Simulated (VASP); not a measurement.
# As in VASP: further runs

Runs on As. Level: HSE06. Tasks: single point.

Program: VASP 6.6.1. These are calculated values, not measurements. Logs are shortened: lines on timing, memory, paths and dates and some standing lists are left out, and cuts for length are marked.

### 1 The cell of the first run

The cell holds a slab with vacuum, 2 atoms: a = 3.611 Å, b = 3.611 Å, c = 26.416 Å, α = 90.00°, β = 90.00°, γ = 120.00°.

### 2 Single point, HSE06 (strain +1.0%)

The input, POSCAR:

```
As
1.0
    3.6106503776      0.0000000000      0.0000000000
   -1.8053251888      3.1269149512      0.0000000000
    0.0000000000      0.0000000000     26.4156438000
As
2
Direct
    0.3333333333      0.6666666667      0.3207888086
    0.6666666667      0.3333333333      0.3722786040
```

The input, INCAR.step1:

```
SYSTEM = As
  ALGO = Normal
  DIPOL = 0.5 0.5 0.347
  EDIFF = 1E-5
  ENCUT = 520
  GGA = PE
  IDIPOL = 3
  ISIF = 2
  ISMEAR = 0
  LASPH = .True.
  LCHARG = .False.
  LDIPOL = .True.
  LREAL = .False.
  LWAVE = .True.
  NBANDS = 12
  NELM = 100
  PREC = Accurate
  SIGMA = 0.01
```

The input, INCAR.step2:

```
SYSTEM = As
  ALGO = Normal
  DIPOL = 0.5 0.5 0.347
  EDIFF = 1E-7
  ENCUT = 520
  GGA = PE
  HFSCREEN = 0.2079
  IDIPOL = 3
  ISIF = 2
  ISMEAR = 0
  ISTART = 1
  LASPH = .True.
  LCHARG = .False.
  LDIPOL = .True.
  LHFCALC = .True.
  LREAL = .False.
  LWAVE = .False.
  NBANDS = 12
  NELM = 100
  PREC = Accurate
  PRECFOCK = Normal
  SIGMA = 0.01
```

The input, KPOINTS:

```
k-points
0
Gamma
  6 6 1
  0 0 0
```

Potentials or basis: VASP PAW PBE potentials, release 64 (As).

Command:

```sh
$ cat potpaw_PBE.64/As/POTCAR > POTCAR
$ cp INCAR.step1 INCAR
$ mpirun -np 1 vasp_std > vasp.out
$ cp INCAR.step2 INCAR
$ mpirun -np 1 vasp_std > vasp.out
```

OUTCAR:

```text
SYSTEM = As
   EDIFF = 1E-7
   ENCUT = 520
   GGA = PE
   HFSCREEN = 0.2079
   ISIF = 2
   ISMEAR = 0
   ISTART = 1
   LASPH = .True.
   LHFCALC = .True.
   LREAL = .False.
   NELM = 100
   PREC = Accurate
   PRECFOCK = Normal

 ion  position               nearest neighbor table
   1  0.333  0.667  0.321-   2 2.49   2 2.49   2 2.49
   2  0.667  0.333  0.372-   1 2.49   1 2.49   1 2.49

  LATTYP: Found a hexagonal cell.
 ALAT       =     3.6106503776
 C/A-ratio  =     7.3160347964

  Lattice vectors:

 A1 = (   3.6106503776,   0.0000000000,   0.0000000000)
 A2 = (  -1.8053251888,   3.1269149512,   0.0000000000)
 A3 = (   0.0000000000,   0.0000000000,  26.4156438000)

Analysis of symmetry for initial positions (statically):
=====================================================================
 Subroutine PRICEL returns:
 Original cell was already a primitive cell.

 Routine SETGRP: Setting up the symmetry group for a
 hexagonal supercell.

 Subroutine GETGRP returns: Found 12 space group operations
 (whereof  6 operations were pure point group operations)
 out of a pool of 24 trial point group operations.

The static configuration has the point symmetry C_3v.
 The point group associated with its full space group is D_3d.

Analysis of symmetry for dynamics (positions and initial velocities):
=====================================================================
 Subroutine PRICEL returns:
 Original cell was already a primitive cell.

 Routine SETGRP: Setting up the symmetry group for a
 hexagonal supercell.

 Subroutine GETGRP returns: Found 12 space group operations
 (whereof  6 operations were pure point group operations)
 out of a pool of 24 trial point group operations.

The dynamic configuration has the point symmetry C_3v.
 The point group associated with its full space group is D_3d.

 Subroutine INISYM returns: Found 12 space group operations
 (whereof  6 operations are pure point group operations),
 and found     1 'primitive' translations

----------------------------------------------------------------------------------------

                                     Primitive cell

  volume of cell :     298.2378

  direct lattice vectors                    reciprocal lattice vectors
     3.610650378  0.000000000  0.000000000     0.276958413  0.159902015  0.000000000
    -1.805325189  3.126914951  0.000000000     0.000000000  0.319804029  0.000000000
     0.000000000  0.000000000 26.415643800     0.000000000  0.000000000  0.037856355

  length of vectors
     3.610650378  3.610650378 26.415643800     0.319804029  0.319804029  0.037856355

  position of ions in fractional coordinates (direct lattice)
     0.333333333  0.666666667  0.320788809
[... 89 lines left out ...]
   NKREDX  =     1    reduce k-point grid by
   NKREDY  =     1    reduce k-point grid by
   NKREDZ  =     1    reduce k-point grid by
   AEXX    =    0.2500 exact exchange contribution
   HFSCREEN=    0.2079 screening length (either q_TF or 0.3 A-1)
   HFSCREENC=   0.2079 screening length for correlation (either q_TF or 0.3 A-1)
   ENCUTFOCK=  -1.0 apply spherical cutoff to Coloumb kernel
   IVDW    =     0    specifies the selected vdW correction
   LEPSILON=     F    determine dielectric tensor
   LRPA    =     F    only Hartree local field effects (RPA)
 non-spin polarized calculation
 Gauss-broadening in eV      SIGMA  =   0.01
  energy-cutoff  :      520.00
  volume of cell :      298.24
 maximum number of plane-waves:      8103
 NGX is ok and might be reduce to    28
  NGX = 24; NGY = 24; NGZ =160

 dipolmoment           0.000000      0.000000      0.000000 electrons x Angstroem

 number of electron      10.0000000 magnetization

 dipolmoment           0.000000      0.000000     -0.000002 electrons x Angstroem

 Free energy of the ion-electron system (eV)
  ---------------------------------------------------
  ext. energy  EPLUGINS =         0.00000000
  ---------------------------------------------------
  free energy    TOTEN  =       -11.21212371 eV

  energy without entropy =      -11.21212371  energy(sigma->0) =      -11.21212371

 E-fermi :  -4.4965     XC(G=0):  -1.6496

 val. band max:       -4.5943112367   @ k =   0.0000   0.0000   0.0000
 cond. band min:      -2.1896137413   @ k =   0.3333   0.0000   0.0000
 fundamental gap:      2.4046974954
 Fermi energy:        -4.4964872248

 k-point     1 :       0.0000    0.0000    0.0000
  band No.  band energies     occupation
      1     -19.3881      2.00000
      2     -12.1818      2.00000
      3      -4.9028      2.00000
      4      -4.5943      2.00000
      5      -4.5943      2.00000
      6      -1.8502      0.00000
      7      -0.1892      0.00000
      8      -0.1892      0.00000
      9       1.0276      0.00000
     10       1.2601      0.00000
     11       1.6591      0.00000
     12       1.9893      0.00000
[... 76 lines left out ...]
 k-point     7 :       0.3333    0.3333    0.0000
  band No.  band energies     occupation
      1     -15.4289      2.00000
      2     -15.4289      2.00000
      3      -9.3009      2.00000
      4      -6.5850      2.00000
      5      -6.5850      2.00000
      6      -1.6625      0.00000
      7       1.1275      0.00000
      8       1.1275      0.00000
      9       4.4054      0.00000
     10       5.2855      0.00000
     11       5.2855      0.00000
     12       6.0568      0.00000

------------------------ aborting loop because EDIFF is reached ----------------------------------------

 vacuum level on the upper side and lower side of the slab       (xc-potential included)         0.001         0.001

  FORCE on cell =-STRESS in cart. coord.  units (eV):
  Direction    XX          YY          ZZ          XY          YZ          ZX
  --------------------------------------------------------------------------------------
  -------------------------------------------------------------------------------------
  Total       -0.6438935     -0.6438935     -0.1233769      0.0000000      0.0000000     -0.0000000
  in kB       -3.4590903     -3.4590903     -0.6627990      0.0000000      0.0000000     -0.0000000
  external PRESSURE =      -2.5269932 kB  Pullay stress =       0.0000000 kB

 VOLUME and BASIS-vectors are now :
 -----------------------------------------------------------------------------
  energy-cutoff  :      520.00
  volume of cell :      298.24
      direct lattice vectors                 reciprocal lattice vectors
     3.610650378  0.000000000  0.000000000     0.276958413  0.159902015  0.000000000
    -1.805325189  3.126914951  0.000000000     0.000000000  0.319804029  0.000000000
     0.000000000  0.000000000 26.415643800     0.000000000  0.000000000  0.037856355

 POSITION                                       TOTAL-FORCE (eV/Angst)
 -----------------------------------------------------------------------------------
     -0.00000      2.08461      8.47384         0.000000     -0.000000      0.087799
      1.80533      1.04230      9.83398        -0.000000      0.000000     -0.087799
 -----------------------------------------------------------------------------------
    total drift:                                0.000000     -0.000000      0.000001

  FREE ENERGIE OF THE ION-ELECTRON SYSTEM (eV)
  ---------------------------------------------------
  free  energy   TOTEN  =       -11.2121237150 eV

  energy  without entropy=      -11.2121237150  energy(sigma->0) =      -11.21212371

 vacuum level on the upper side and lower side of the slab         1.428         1.429
```

OUTCAR.step1:

```text
SYSTEM = As
   EDIFF = 1E-5
   ENCUT = 520
   GGA = PE
   ISIF = 2
   ISMEAR = 0
   LASPH = .True.
[... 316 lines left out ...]
     -0.00000      2.08461      8.47384        -0.000000      0.000000     -0.438849
      1.80533      1.04230      9.83398         0.000000     -0.000000      0.438849
 -----------------------------------------------------------------------------------
    total drift:                                0.000000     -0.000000     -0.000028

  FREE ENERGIE OF THE ION-ELECTRON SYSTEM (eV)
  ---------------------------------------------------
  free  energy   TOTEN  =        -9.3028799425 eV

  energy  without entropy=       -9.3028799425  energy(sigma->0) =       -9.30287994

 vacuum level on the upper side and lower side of the slab         1.419         1.419
```

Wall time 15 min (1 thread of Intel Xeon 6975P-C (Granite Rapids), shared host); peak memory 0.52 GiB.

Results:

- Free energy: -11.2121 eV
- Largest force: 0.088 eV/Å
- Band gap on the k mesh: 2.40 eV (least direct gap 2.74 eV)

Forces on the atoms (eV/Å):
```
As   0.000  0.000  0.088
As   0.000  0.000 -0.088
```

Levels at points of the mesh, in eV from the valence-band top:
| k point | band 3 | band 4 | band 5 | band 6 | band 7 | band 8 |
| --- | --- | --- | --- | --- | --- | --- |
| (0.00, 0.00, 0.00) | -0.31 | 0.00 | 0.00 | 2.74 | 4.41 | 4.41 |
| (0.50, 0.00, 0.00) | -3.53 | -2.05 | -1.47 | 2.71 | 4.15 | 5.65 |

Caveat: the cell differs from its parent crystal (strain +1.0%); the PAW data sets were made with another functional, which shifts forces and pressure a little.

### 3 Single point, HSE06 (strain +2.0%)

The input, POSCAR:

```
As
1.0
    3.6463993912      0.0000000000      0.0000000000
   -1.8231996956      3.1578745052      0.0000000000
    0.0000000000      0.0000000000     26.4156438000
As
2
Direct
    0.3333333333      0.6666666667      0.3209572418
    0.6666666667      0.3333333333      0.3721101708
```

The input, INCAR.step1:

```
ALGO = Normal
DIPOL = 0.5 0.5 0.347
EDIFF = 1E-5
ENCUT = 520
GGA = PE
IDIPOL = 3
ISIF = 2
ISMEAR = 0
LASPH = True
LDIPOL = True
LREAL = False
LWAVE = True
NBANDS = 12
NELM = 80
PREC = Accurate
SIGMA = 0.01
```

The input, INCAR.step2:

```
ALGO = Normal
DIPOL = 0.5 0.5 0.347
EDIFF = 1E-7
ENCUT = 520
GGA = PE
HFSCREEN = 0.2079
IDIPOL = 3
ISIF = 2
ISMEAR = 0
ISTART = 1
LASPH = True
LCHARG = True
LDIPOL = True
LELF = True
LHFCALC = True
LREAL = False
LVACPOTAV = True
LVHAR = True
LWAVE = False
NBANDS = 12
NELM = 80
PREC = Accurate
PRECFOCK = Normal
SIGMA = 0.01
```

The input, KPOINTS:

```
k-points
0
Gamma
  6 6 1
```

Potentials or basis: VASP PAW PBE potentials, release 64 (As).

Command:

```sh
$ cat potpaw_PBE.64/As/POTCAR > POTCAR
$ cp INCAR.step1 INCAR
$ mpirun -np 1 vasp_std > vasp.out
$ cp INCAR.step2 INCAR
$ mpirun -np 1 vasp_std > vasp.out
```

Wall time 14 min (1 thread of Intel Xeon 6975P-C (Granite Rapids), shared host); peak memory 0.52 GiB.

It converged, with:

```
Free energy            : -11.1957 eV
Largest force          : 0.088 eV/Å
Band gap on the k mesh : 2.49 eV (least direct gap 2.63 eV)
```

Forces in eV/Å, atoms in the order of the input:
```
As   0.000  0.000  0.088
As   0.000  0.000 -0.088
```

Levels at points of the mesh, in eV from the valence-band top:
```csv
k point,band 1,band 2,band 3,band 4,band 5,band 6,band 7,band 8,band 9,band 10
"(0.00, 0.00, 0.00)",-14.56,-7.43,-0.11,0.00,0.00,2.63,4.40,4.40,5.74,5.96
"(0.50, 0.00, 0.00)",-11.94,-9.78,-3.36,-1.98,-1.31,2.76,4.29,5.69,7.37,9.20
```

Caveat: the cell differs from its parent crystal (strain +2.0%); the PAW data sets were made with another functional, which shifts forces and pressure a little.
